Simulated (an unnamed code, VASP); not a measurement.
## Two plane-wave programs on Te

```xyz
2
Lattice="4.4716 0.0000 0.0000 -2.2358 3.8725 0.0000 0.0000 0.0000 4.5887" Properties=species:S:1:pos:R:3 pbc="T T T"
Te    0.0000    2.5817    1.1472
Te    2.2358    1.2908    3.4415
```

Alike in both runs: task single point; functional BLYP; k mesh 10 × 10 × 8; occupations fermi-dirac, width 0.1 eV; no spin polarisation.

```csv
,VASP,unnamed code
version,VASP 6.6.1,unnamed code
potentials or method,"VASP PAW PBE potentials, release 64 (Te)","plane waves (420 eV) with PAW, scalar-relativistic"
plane-wave cutoff (eV),500,420
valence electrons in the cell,12,32
```

```tsv
	VASP	unnamed code	unnamed code less VASP
pressure (GPa)	-3.1	-3.1	-0.06
traceless stress, the component that is largest in VASP (GPa)	-1.26	-1.29	-0.030
```

VASP's potentials were made for PBE, not for BLYP. VASP's potentials hold 12 valence electrons a cell and the unnamed code's 32, so a difference there can come from the potentials and not from the codes.

Neither program's run includes spin-orbit coupling.

Run times:

- unnamed code: 3.6 s of wall time on 2 threads of an Arm Neoverse V2.

Each run was timed once on a shared host, so it is rough. A run may also have computed things that aren't shown. The unnamed code was a development build.
